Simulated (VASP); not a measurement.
Set up this calculation in VASP 6.6.1, as the native input.

```yaml
Task: relaxation of cell and atoms
Functional: PBE
Potentials_or_basis: VASP PAW PBE potentials, release 64 (Be, Sb)
Cutoff: 600 eV
k_mesh: 6 × 6 × 6
Occupations: gaussian, width 0.1 eV
Spin: no spin polarisation
Dipole_correction: no
Further_INCAR_settings: ALGO = Normal; EDIFF = 1e-07; IBRION = 2; EDIFFG = -0.04; NSW = 90; ISIF = 3
```

The structure of Be2Sb lies in POSCAR:

```
Be2Sb
1.0
    3.7429677552      0.0000000000      0.0000000000
   -1.8714838776      3.2415051615      0.0000000000
    0.0000000000      0.0000000000      3.5660355576
Be Sb
2 1
Direct
    0.3333333333      0.6666666667      0.5000000000
    0.6666666667      0.3333333333      0.5000000000
    0.0000000000      0.0000000000      0.0000000000
```

One way to write it, as run:

INCAR

```
  ALGO = Normal
  EDIFF = 1E-7
  EDIFFG = -0.04
  ENCUT = 600
  GGA = PE
  GGA_COMPAT = F
  IBRION = 2
  ISIF = 3
  ISMEAR = 0
  LASPH = T
  LCHARG = F
  LREAL = F
  LWAVE = F
  NELM = 120
  NELMIN = 4
  NSW = 90
  PREC = Accurate
  SIGMA = 0.1
```

KPOINTS

```
k-points
0
Gamma
  6 6 6
```

Potentials or basis: VASP PAW PBE potentials, release 64 (Be, Sb).

Run with:

```console
$ cat potpaw_PBE.64/Be/POTCAR potpaw_PBE.64/Sb/POTCAR > POTCAR
$ mpirun -np 1 vasp_std > vasp.out
```

Results of the run:

```json
{
  "Relaxed volume": "14.59 Å³/atom",
  "Relaxed cell": "a = 3.770 Å, b = 3.770 Å, c = 3.557 Å, α = 90.00°, β = 90.00°, γ = 120.00°",
  "Space group after relaxing (to 0.1 Å)": "P6/mmm (No. 191)",
  "Energy gained by relaxing": "1.2 meV/atom",
  "Ionic steps": "2",
  "Pressure after relaxing": "0.0 GPa",
  "Band gap on the k mesh": "zero (an odd number of electrons rules out a gap without spin polarisation)"
}
```

Caveat: spin-orbit coupling is left out, which moves the levels of the heavy elements.

Run time: 18 s on 1 thread of Intel(R) Xeon(R) Processor (Emerald Rapids), on a shared host, peak memory 0.17 GiB.
